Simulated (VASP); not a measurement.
Set up this calculation in VASP 6.6.1, as the native input.

```
Task                   : relaxation of shape and atoms at fixed volume
Functional             : PBE
Dispersion             : D3(BJ)
Potentials or basis    : VASP PAW PBE potentials, release 64 (P)
Cutoff                 : 600 eV
k mesh                 : 18 × 18 × 18
Occupations            : gaussian, width 0.1 eV
Spin                   : no spin polarisation
Dipole correction      : no
Further INCAR settings : ALGO = Normal; EDIFF = 1e-06; IBRION = 2; EDIFFG = -0.01; NSW = 50; ISIF = 4
```

The structure of P lies in POSCAR:

```
P
1.0
    2.3327606350      0.0000000000      0.0000000000
    0.0000000000      2.3327606350      0.0000000000
    0.0000000000      0.0000000000      2.3328656256
P
1
Direct
    0.0000000000      0.0000000000      0.0000000000
```

This isn't the form of P at room conditions, which is orthorhombic.

These files were run (other wordings do the same):

INCAR

```
SYSTEM = P
PREC = Accurate
ENCUT = 600
EDIFF = 1E-6
ISMEAR = 0
SIGMA = 0.1
LREAL = .FALSE.
LASPH = .TRUE.
NELM = 60
ALGO = Normal
ISIF = 4
LWAVE = .FALSE.
LCHARG = .FALSE.
GGA = PE
IVDW = 12
IBRION = 2
NSW = 50
EDIFFG = -0.01
```

KPOINTS

```
regular mesh
0
G
  18 18 18
  0 0 0
```

Potentials or basis: VASP PAW PBE potentials, release 64 (P).

Command:

```console
$ cat potpaw_PBE.64/P/POTCAR > POTCAR
$ mpirun -np 1 vasp_std > vasp.out
```

It gave:

```
Pressure after relaxing    : 14.6 GPa
Band gap on the k mesh     : zero (an odd number of electrons rules out a gap without spin polarisation)
Dispersion energy per atom : -0.557 eV
```

Caveat: an odd number of electrons without spin polarisation forces a metal; a magnetic or distorted state may lie lower.

It took 15 s on 1 thread of Intel(R) Xeon(R) 6975P-C (Granite Rapids), with other jobs on the host, peak memory 0.16 GiB.
